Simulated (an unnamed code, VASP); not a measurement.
Cr in VASP and in the unnamed code

INCAR

```
  PREC = Accurate
  ENCUT = 520
  EDIFF = 1E-6
  ISMEAR = -1
  SIGMA = 0.1
  LREAL = F
  LASPH = T
  NELM = 80
  ALGO = Normal
  ISIF = 2
  LWAVE = F
  LCHARG = T
  GGA = CA
  LELF = T
  LVHAR = T
  NBANDS = 12
```

Contents of KPOINTS:

```
regular mesh
0
Gamma
  26 26 26
```

POSCAR

```
Cr
1.0
   -1.3942485114      1.3942485114      1.3942485114
    1.3942485114     -1.3942485114      1.3942485114
    1.3942485114      1.3942485114     -1.3942485114
Cr
1
Direct
    0.0000000000      0.0000000000      0.0000000000
```

Input for the unnamed code:

```yaml
crystal:
  lattice:
    - [-1.3942485114, 1.3942485114, 1.3942485114]
    - [1.3942485114, -1.3942485114, 1.3942485114]
    - [1.3942485114, 1.3942485114, -1.3942485114]
  atoms:
    - { symbol: Cr, position: [0.0, 0.0, 0.0] }
hamiltonian:
  xc: lda
  pseudopotentials:
    kind: paw
    paw:
      Cr: "pseudopotentials/Cr.paw"
basis:
  ecutwfc: 420
  fft_grid_basis: typed
kpoints:
  mp_grid: { grid: [26, 26, 26], shift: [0, 0, 0] }
magnetization:
  spin_polarized: false
scf:
  occupations: { method: fermi_dirac, width: 0.1 }
  lower_state_search: "off"
output:
  stress: true
```

Alike in both runs: task single point; functional LDA; k mesh 26 × 26 × 26; occupations fermi-dirac, width 0.1 eV; no spin polarisation.

|  | VASP | unnamed code |
| --- | --- | --- |
| version | VASP 6.6.1 | unnamed code |
| potentials or method | VASP PAW LDA potentials, release 64 (Cr_pv), cutoff 520 eV | plane waves (420 eV) with PAW, scalar-relativistic |
| valence electrons in the cell | 12 | 14 |

The unnamed code gave:

* pressure (GPa): 0.1

**Question.** What did VASP give for the same quantities?

**Answer.** Pressure (GPa): 0.2.

LDA's correlation is that of Perdew and Zunger in VASP and of Perdew and Wang (1992) in the unnamed code. VASP's potentials hold 12 valence electrons a cell and the unnamed code's 14, so a difference there can come from the potentials and not from the codes.

Run times:

- unnamed code: 2.4 s of wall time on 2 threads of an Arm Neoverse V1, started by `dft run input.yaml --threads 2 --pin off --max-ram 5120MiB --backend cpu --events-out ev --progress --plain --runs-dir out`.

Each time is that of a single run on a host shared with other jobs, which can slow it. A run may also have computed things that aren't shown. The unnamed code was a development build.
